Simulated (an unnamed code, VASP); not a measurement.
# Cu in VASP and in the unnamed code

The input INCAR:

```
SYSTEM = Cu
ALGO = Fast
EDIFF = 1E-6
ENCUT = 520
ISIF = 2
ISMEAR = 0
LASPH = .TRUE.
LCHARG = .FALSE.
LREAL = .FALSE.
LWAVE = .FALSE.
NBANDS = 18
NELM = 100
PREC = Accurate
SIGMA = 0.15
```

Contents of KPOINTS:

```
k-points
0
G
  20 20 12
  0 0 0
```

The input POSCAR:

```
Cu
1.0
   -1.4273957350      1.4273957350      1.3410790631
    1.4273957350     -1.4273957350      1.3410790631
    2.8547914700      2.8547914700      0.0000000000
Cu
2
Direct
   -0.0281772114     -0.0799446764      0.0000000000
    0.5281772114      0.5799446764      0.5000000000
```

Input for the unnamed code:

```yaml
crystal:
  lattice:
    - [-1.427395735, 1.427395735, 1.3410790631]
    - [1.427395735, -1.427395735, 1.3410790631]
    - [2.85479147, 2.85479147, 0.0]
  atoms:
    - { symbol: Cu, position: [-0.0281772114, -0.0799446764, 0.0] }
    - { symbol: Cu, position: [0.5281772114, 0.5799446764, 0.5] }
basis:
  ecutwfc: 520.0
kpoints:
  mp_grid: { grid: [20, 20, 12] }
hamiltonian:
  xc: lda
  pseudopotentials: { kind: paw, paw: { folder: soft_1 } }
scf:
  occupations: { method: gaussian, width: 0.15 }
output:
  forces: true
  stress: true
  eigenvalues: true
```

Change from the starting cell: mode 1 frozen in at -0.104 Å and mode 5 at -0.145 Å (largest displacements).

Alike in both runs: task single point; functional LDA; k mesh 20 × 20 × 12; occupations gaussian, width 0.15 eV; no spin polarisation.

|  | VASP | unnamed code |
| --- | --- | --- |
| version | VASP 6.6.1 | unnamed code |
| potentials or method | VASP PAW LDA potentials, release 64 (Cu) | scalar-relativistic, plane waves, PAW |
| plane-wave cutoff (eV) | 520 | 520 |
| valence electrons in the cell | 22 | 38 |

```tsv
	VASP	unnamed code	unnamed code less VASP
gap on the k mesh at the Fermi level (eV)	none	none	-
pressure (GPa)	5.3	2.9	-2.42
traceless stress, the component that is largest in VASP (GPa)	3.82	3.85	+0.029
rms of the force components (eV/Å)	0.544	0.542	-0.0018
```

The unnamed code warns that its potentials were made for another functional, while VASP's fit it. LDA's correlation is that of Perdew and Zunger in VASP and of Perdew and Wang (1992) in the unnamed code. Atom by atom the forces differ by 0.002 eV/Å (rms over components). A gap of «none» marks a metal or a gap that the smearing closes. VASP's potentials hold 22 valence electrons a cell and the unnamed code's 38, so a difference there can come from the potentials and not from the codes.

Time and hardware:

- unnamed code: 29 s of wall time on 2 threads of an Arm Neoverse V1, started by `dft run input.yaml --threads 2 --pin off --max-ram 4096MiB --backend cpu --events-out ev --progress --plain --runs-dir out`.

Each time is that of a single run on a host shared with other jobs, which can slow it. A run may also have computed things that aren't shown. The unnamed code was a development build. These times show the scale of the cost.
